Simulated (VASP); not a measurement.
# GeH2W8C8 in VASP: further runs

GeH2W8C8 is run at these levels: PBE; tasks: single point.

Everything below comes from runs of VASP 6.6.1. Logs are shortened: lines on timing, memory, paths and dates and some standing lists are left out, and cuts for length are marked.

## Step 1: The cell of the first run

The cell holds a slab with vacuum, 19 atoms: a = 5.696 Å, b = 5.696 Å, c = 16.196 Å, α = 90.00°, β = 90.00°, γ = 120.00°.

## Step 2: Single point, PBE

The input, INCAR:

```
SYSTEM = GeH2W8C8
PREC     = Accurate       ! precision mode
ENCUT    = 520            ! plane-wave cutoff, eV
EDIFF    = 1E-7           ! SCF threshold, eV
ISMEAR   = 0              ! smearing method
SIGMA    = 0.05           ! smearing width, eV
LREAL    = Auto         
LASPH    = .TRUE.         ! aspherical terms in the spheres
NELM     = 60             ! most SCF steps
ALGO     = Normal         ! electronic algorithm
ISIF     = 2              ! what is computed and relaxed
LWAVE    = .FALSE.        ! write WAVECAR
LCHARG   = .FALSE.        ! write CHGCAR
GGA      = PE             ! functional
NBANDS   = 95             ! bands
```

The input, KPOINTS:

```
regular mesh
0
G
  4 4 1
  0 0 0
```

The input, POSCAR:

```
GeH2W8C8
1.0
    5.6955400000      0.0000000000      0.0000000000
   -2.8477700000      4.9324820000      0.0000000000
    0.0000000000      0.0000000000     16.1959050000
W C Ge H
8 8 1 2
Direct
    0.0000000000      0.0000000000      0.0617440000
   -0.0000811877      0.0019059861      0.2401565413
    0.0000000000      0.5000000000      0.0617440000
   -0.0017040664      0.5016909290      0.2378064659
    0.5000000000      0.0000000000      0.0617440000
    0.4999824999      0.0000032111      0.2411640544
    0.5000000000      0.5000000000      0.0617440000
    0.4980783524      0.5000665928      0.2401619347
    0.3335803130      0.1664000788      0.1446454105
    0.3323223796      0.1676972085      0.3123486030
    0.3340397718      0.6674108476      0.1445800370
    0.3285733476      0.6685744813      0.3178279940
    0.8325813002      0.1659503767      0.1445802912
    0.8314336034      0.1714371824      0.3178294706
    0.8325316571      0.6674539676      0.1436684638
    0.8319124153      0.6680733437      0.3102587967
    0.0661794150      0.4337741611      0.4032610548
    0.2055091194      0.2947815976      0.4479302488
   -0.0630959607      0.5629750475      0.4565402367
```

Potentials or basis: VASP PAW PBE potentials, release 64 (W_sv, C, Ge_d, H).

The run is started by

```bash
$ cat potpaw_PBE.64/W_sv/POTCAR potpaw_PBE.64/C/POTCAR potpaw_PBE.64/Ge_d/POTCAR potpaw_PBE.64/H/POTCAR > POTCAR
$ mpirun -np 1 vasp_std > vasp.out
```

OUTCAR:

```text
SYSTEM = GeH2W8C8
   PREC = Accurate
   ENCUT = 520
   EDIFF = 1E-7
   ISMEAR = 0
   LREAL = Auto
   LASPH = .TRUE.
   NELM = 60
   ISIF = 2
   GGA = PE

 ion  position               nearest neighbor table
   1  0.000  0.000  0.062-  15 2.11  13 2.12   9 2.12   7 2.85   3 2.85   3 2.85   7 2.85   5 2.85
                             5 2.85   2 2.89
   2  1.000  0.002  0.240-  16 2.00  10 2.01  14 2.09  13 2.25   9 2.26  15 2.27   8 2.84   6 2.84
                             4 2.84   4 2.85   6 2.85   8 2.86   1 2.89
   3  0.000  0.500  0.062-  15 2.12  11 2.12  13 2.12   5 2.85   1 2.85   1 2.85   5 2.85   7 2.85
                             7 2.85   4 2.85
   4  0.998  0.502  0.238-  16 2.02  14 2.08  12 2.08  15 2.24  13 2.24  11 2.24  17 2.76   2 2.84
                             8 2.84   6 2.85   6 2.85   8 2.85   2 2.85   3 2.85
   5  0.500  0.000  0.062-  13 2.12  11 2.12   9 2.12   7 2.85   3 2.85   7 2.85   3 2.85   1 2.85
                             1 2.85   6 2.91
   6  0.500  0.000  0.241-  10 2.02  12 2.05  14 2.05  11 2.27   9 2.27  13 2.27   8 2.84   2 2.84
                             4 2.85   4 2.85   2 2.85   8 2.85   5 2.91
   7  0.500  0.500  0.062-  15 2.11  11 2.12   9 2.12   5 2.85   1 2.85   5 2.85   1 2.85   3 2.85
                             3 2.85   8 2.89
   8  0.498  0.500  0.240-  16 2.00  10 2.01  12 2.09  11 2.25   9 2.26  15 2.27   2 2.84   6 2.84
                             4 2.84   4 2.85   6 2.85   2 2.86   7 2.89
   9  0.334  0.166  0.145-   5 2.12   1 2.12   7 2.12   2 2.26   8 2.26   6 2.27
  10  0.332  0.168  0.312-   8 2.01   2 2.01   6 2.02
  11  0.334  0.667  0.145-   5 2.12   7 2.12   3 2.12   4 2.24   8 2.25   6 2.27
  12  0.329  0.669  0.318-  17 1.98   6 2.05   4 2.08   8 2.09
  13  0.833  0.166  0.145-   5 2.12   1 2.12   3 2.12   4 2.24   2 2.25   6 2.27
  14  0.831  0.171  0.318-  17 1.98   6 2.05   4 2.08   2 2.09
  15  0.833  0.667  0.144-   7 2.11   1 2.11   3 2.12   4 2.24   2 2.27   8 2.27
  16  0.832  0.668  0.310-   8 2.00   2 2.00   4 2.02
  17  0.066  0.434  0.403-  19 1.54  18 1.55  14 1.98  12 1.98   4 2.76
  18  0.206  0.295  0.448-  17 1.55
  19  0.937  0.563  0.457-  17 1.54

  LATTYP: Found a hexagonal cell.
 ALAT       =     5.6955400000
 C/A-ratio  =     2.8436118437

  Lattice vectors:

 A1 = (   5.6955400000,   0.0000000000,   0.0000000000)
 A2 = (  -2.8477700000,   4.9324820000,   0.0000000000)
 A3 = (   0.0000000000,   0.0000000000,  16.1959050000)

Analysis of symmetry for initial positions (statically):
=====================================================================
 Subroutine PRICEL returns:
 Original cell was already a primitive cell.

 Routine SETGRP: Setting up the symmetry group for a
 hexagonal supercell.

 Subroutine GETGRP returns: Found  1 space group operations
 (whereof  1 operations were pure point group operations)
 out of a pool of 24 trial point group operations.

The static configuration has the point symmetry C_1 .

Analysis of symmetry for dynamics (positions and initial velocities):
=====================================================================
 Subroutine PRICEL returns:
 Original cell was already a primitive cell.

 Routine SETGRP: Setting up the symmetry group for a
 hexagonal supercell.

 Subroutine GETGRP returns: Found  1 space group operations
 (whereof  1 operations were pure point group operations)
 out of a pool of 24 trial point group operations.

The dynamic configuration has the point symmetry C_1 .

 Subroutine INISYM returns: Found  1 space group operations
 (whereof  1 operations are pure point group operations),
 and found     1 'primitive' translations

----------------------------------------------------------------------------------------

                                     Primitive cell

  volume of cell :     454.9940

  direct lattice vectors                    reciprocal lattice vectors
     5.695540000  0.000000000  0.000000000     0.175575977  0.101368844  0.000000000
    -2.847770000  4.932482000  0.000000000     0.000000000  0.202737689  0.000000000
     0.000000000  0.000000000 16.195905000     0.000000000  0.000000000  0.061744003

  length of vectors
     5.695540000  5.695539716 16.195905000     0.202737679  0.202737689  0.061744003

  position of ions in fractional coordinates (direct lattice)
     0.000000000  0.000000000  0.061744000
     0.999918812  0.001905986  0.240156541
     0.000000000  0.500000000  0.061744000
     0.998295934  0.501690929  0.237806466
     0.500000000  0.000000000  0.061744000
     0.499982500  0.000003211  0.241164054
[... 11 lines left out ...]
     0.205509119  0.294781598  0.447930249
     0.936904039  0.562975047  0.456540237

  ion indices of the primitive-cell ions
   primitive index   ion index
                 1           1
                 2           2
                 3           3
                 4           4
                 5           5
                 6           6
[... 11 lines left out ...]
                18          18
                19          19

----------------------------------------------------------------------------------------

 KPOINTS: regular mesh

Automatic generation of k-mesh.
 Grid dimensions read from file:
 generate k-points for:    4    4    1

 Generating k-lattice:

  Cartesian coordinates                     Fractional coordinates (reciprocal lattice)
     0.043893994  0.025342211  0.000000000     0.250000000  0.000000000  0.000000000
     0.000000000  0.050684422  0.000000000     0.000000000  0.250000000  0.000000000
     0.000000000  0.000000000  0.061744003     0.000000000  0.000000000  1.000000000

  Length of vectors
     0.050684420  0.050684422  0.061744003

  Shift w.r.t. Gamma in fractional coordinates (k-lattice)
     0.000000000  0.000000000  0.000000000

 Subroutine IBZKPT returns following result:
 ===========================================

 Found     10 irreducible k-points:

 Following reciprocal coordinates:
            Coordinates               Weight
  0.000000  0.000000  0.000000      1.000000
  0.250000  0.000000  0.000000      2.000000
  0.000000  0.250000  0.000000      2.000000
 -0.250000  0.250000  0.000000      2.000000
  0.500000  0.000000  0.000000      1.000000
  0.000000  0.500000  0.000000      1.000000
  0.500000  0.500000  0.000000      1.000000
  0.250000  0.250000  0.000000      2.000000
 -0.250000  0.500000  0.000000      2.000000
  0.500000  0.250000  0.000000      2.000000
   k-points           NKPTS =     10   k-points in BZ     NKDIM =     10   number of bands    NBANDS=     95
   number of dos      NEDOS =    301   number of ions     NIONS =     19
   total plane-waves  NPLWV = 211680
   dimension x,y,z NGX =    42 NGY =   42 NGZ =  120
   dimension x,y,z NGXF=    84 NGYF=   84 NGZF=  240
   ions per type =               8   8   1   2
   NGX,Y,Z   is equivalent  to a cutoff of  12.26, 12.26, 12.32 a.u.
   NGXF,Y,Z  is equivalent  to a cutoff of  24.52, 24.52, 24.64 a.u.
 SYSTEM =  GeH2W8C8
   PREC   = accura    normal or accurate (medium, high low for compatibility)
   ISTART =      0    job   : 0-new  1-cont  2-samecut
   ICHARG =      2    charge: 1-file 2-atom 10-const
   ISPIN  =      1    spin polarized calculation?
   LNONCOLLINEAR =      F non collinear calculations
   LSORBIT =      F    spin-orbit coupling
   LASPH  =      T    aspherical Exc in radial PAW
   ENCUT  =  520.0 eV  38.22 Ry    6.18 a.u.  10.59 10.59 30.11*2*pi/ulx,y,z
   NELM   =     60;   NELMIN=  2; NELMDL= -5     # of ELM steps
   EDIFF  = 0.1E-06   stopping-criterion for ELM
   LREAL  =      T    real-space projection
   EDIFFG = 0.1E-05   stopping-criterion for IOM
   NSW    =      0    number of steps for IOM
   IBRION =     -1    ionic relax: 0-MD 1-quasi-New 2-CG
   NFREE  =      0    steps in history (QN), initial steepest desc. (CG)
   ISIF   =      2    stress and relaxation
   ISYM   =      2    0-nonsym 1-usesym 2-fastsym
   POTIM  = 0.5000    time-step for ionic-motion
   TEBEG  =    0.0;   TEEND  =   0.0 temperature during run
   PSTRESS=    0.0 pullay stress
   NELECT =     160.0000    total number of electrons
   NUPDOWN=      -1.0000    fix difference up-down
   EMIN   =  10.00;   EMAX   =-10.00  energy-range for DOS
   EFERMI =   0.00;   METHOD = LEGACY
   ISMEAR =     0;   SIGMA  =   0.05  broadening in eV -4-tet -1-fermi 0-gaus
   EFERMI_NEDOS =   21; number of points for ismear=-14 and -15
   IALGO  =     38    algorithm
   IMIX   =      4    mixing-type and parameters
     AMIX     =   0.40;   BMIX     =  1.00
     AMIX_MAG =   1.60;   BMIX_MAG =  1.00
  volume/ion in A,a.u.               =      23.95       161.60
  Fermi-wavevector in a.u.,A,eV,Ry     =   1.155526  2.183627 18.167039  1.335240
  Thomas-Fermi vector in A             =   2.292154
   LORBIT       =      0    0 simple, 1 ext, 2 COOP (PROOUT), +10 PAW based schemes
   GGA     = PE    functional components
   LHFCALC =     F    Hartree Fock is set to
   AEXX    =    0.0000 exact exchange contribution
   IVDW    =     0    specifies the selected vdW correction
   LEPSILON=     F    determine dielectric tensor
   LRPA    =     F    only Hartree local field effects (RPA)
 non-spin polarized calculation
 Gauss-broadening in eV      SIGMA  =   0.05
  energy-cutoff  :      520.00
  volume of cell :      454.99
 maximum number of plane-waves:     12277
   NGX = 21   NGY = 21   NGZ = 61

 number of electron     160.0000013 magnetization

 Free energy of the ion-electron system (eV)
  ---------------------------------------------------
  ext. energy  EPLUGINS =         0.00000000
  ---------------------------------------------------
  free energy    TOTEN  =      -174.31368473 eV

  energy without entropy =     -174.29925136  energy(sigma->0) =     -174.30646805

 E-fermi :   1.4541     XC(G=0):  -6.8624

 val. band max:        1.4535069277   @ k =   0.2500   0.0000   0.0000
 cond. band min:       1.5077204501   @ k =  -0.2500   0.2500   0.0000
 fundamental gap:      0.0542135224
 Fermi energy:         1.4540958345

 k-point     1 :       0.0000    0.0000    0.0000
  band No.  band energies     occupation
      1     -72.3480      2.00000
      2     -72.3321      2.00000
      3     -72.2834      2.00000
      4     -72.2692      2.00000
      5     -72.2620      2.00000
      6     -72.2549      2.00000
[... 939 lines left out ...]
     91       4.0210      0.00000
     92       4.6081      0.00000
 [bands above 92 left out]

------------------------ aborting loop because EDIFF is reached ----------------------------------------

  FORCE on cell =-STRESS in cart. coord.  units (eV):
  Direction    XX          YY          ZZ          XY          YZ          ZX
  --------------------------------------------------------------------------------------
  -------------------------------------------------------------------------------------
  Total       21.7360417     21.7194186      0.8960995     -0.0188053     -0.0091294      0.0155576
  in kB       76.5394618     76.4809269      3.1554492     -0.0662192     -0.0321477      0.0547831
  external PRESSURE =      52.0586126 kB  Pullay stress =       0.0000000 kB

 VOLUME and BASIS-vectors are now :
 -----------------------------------------------------------------------------
  energy-cutoff  :      520.00
  volume of cell :      454.99
      direct lattice vectors                 reciprocal lattice vectors
     5.695540000  0.000000000  0.000000000     0.175575977  0.101368844  0.000000000
    -2.847770000  4.932482000  0.000000000     0.000000000  0.202737689  0.000000000
     0.000000000  0.000000000 16.195905000     0.000000000  0.000000000  0.061744003

 POSITION                                       TOTAL-FORCE (eV/Angst)
 -----------------------------------------------------------------------------------
      0.00000      0.00000      1.00000        -0.021415      0.110069     -0.109850
      5.68965      0.00940      3.88955        -0.002989      0.002826     -0.029016
     -1.42389      2.46624      1.00000         0.066533     -0.038744     -0.210644
      4.25713      2.47458      3.85149         0.014900     -0.007764     -0.044835
      2.84777      0.00000      1.00000         0.055172     -0.032257      0.165747
      2.84766      0.00002      3.90587         0.018319     -0.010037     -0.025126
[... 11 lines left out ...]
      0.33102      1.45400      7.25464        -0.014593      0.007301     -0.014277
      3.73295      2.77686      7.39408         0.014122     -0.007993     -0.022906
 -----------------------------------------------------------------------------------
    total drift:                               -0.007267      0.004833      0.027186

  FREE ENERGIE OF THE ION-ELECTRON SYSTEM (eV)
  ---------------------------------------------------
  free  energy   TOTEN  =      -174.3136847289 eV

  energy  without entropy=     -174.2992513633  energy(sigma->0) =     -174.30646805
```

Run time: 34 min. Hardware: 1 thread of Oxide Virtual Turin-like, shared host; peak memory 0.6 GiB.

Results:

* Free energy: -174.3137 eV
* Largest force: 0.224 eV/Å
* Band gap on the k mesh: zero (bands 80 and 81 overlap by 1.07 eV)

Forces in eV/Å, atoms in the order of the input:
```
W   -0.021  0.110 -0.110
W   -0.003  0.003 -0.029
W    0.067 -0.039 -0.211
W    0.015 -0.008 -0.045
W    0.055 -0.032  0.166
W    0.018 -0.010 -0.025
W   -0.107 -0.037 -0.109
W   -0.005  0.002 -0.032
C    0.002 -0.001  0.013
C   -0.005  0.002  0.090
C    0.004  0.006  0.007
C   -0.013 -0.006  0.091
C   -0.003 -0.006  0.008
C   -0.001  0.013  0.091
C    0.000  0.000  0.009
C   -0.007  0.005  0.104
Ge   0.004 -0.001  0.017
H   -0.015  0.007 -0.014
H    0.014 -0.008 -0.023
```

Caveat: there is no dipole correction, which matters where the two faces differ; spin-orbit coupling is left out, which moves the levels of the heavy elements.

[end of part 1 of 2]

The gap in the log of VASP goes by the Fermi energy; the results here count the filled bands.